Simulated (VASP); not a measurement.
A run of VASP 6.6.1:

INCAR

```
SYSTEM = PdPtSe2
PREC = Accurate ; ENCUT = 500
EDIFF = 1E-6 ; ISMEAR = 0
SIGMA = 0.1 ; LREAL = .FALSE.
LASPH = .TRUE. ; NELM = 120
ALGO = Normal ; ISIF = 2
LWAVE = .FALSE. ; LCHARG = .FALSE.
GGA = PE ; NBANDS = 24
GGA_COMPAT = .FALSE.
```

Contents of KPOINTS:

```
regular mesh
0
G
  6 6 4
  0 0 0
```

POSCAR

```
PdPtSe2
1.0
    3.7136581203      0.0000000000      0.0000000000
    0.0000000000      3.7254200507      0.0000000000
    0.0000000000      0.0000000000      6.5049658866
Pd Pt Se
1 1 2
Direct
    0.5000000000      0.0000000000      0.0000000000
    0.0000000000      0.5000000000      0.5000000000
    0.0000000000      0.0000000000      0.2527165117
    0.0000000000      0.0000000000      0.7472834883
```

Potentials or basis: VASP PAW PBE potentials, release 64 (Pd, Pt, Se).

The run is started by

```console
$ cat potpaw_PBE.64/Pd/POTCAR potpaw_PBE.64/Pt/POTCAR potpaw_PBE.64/Se/POTCAR > POTCAR
$ mpirun -np 1 vasp_std > vasp.out
```

Hardware: 1 thread of Intel Xeon 8481C, on a shared host.

Q: How long does it take, and how much memory?

A: It took 62 s on 1 thread of Intel Xeon 8481C, on a shared host, peak memory 0.26 GiB. Counts: scf iterations 14, k points 48.
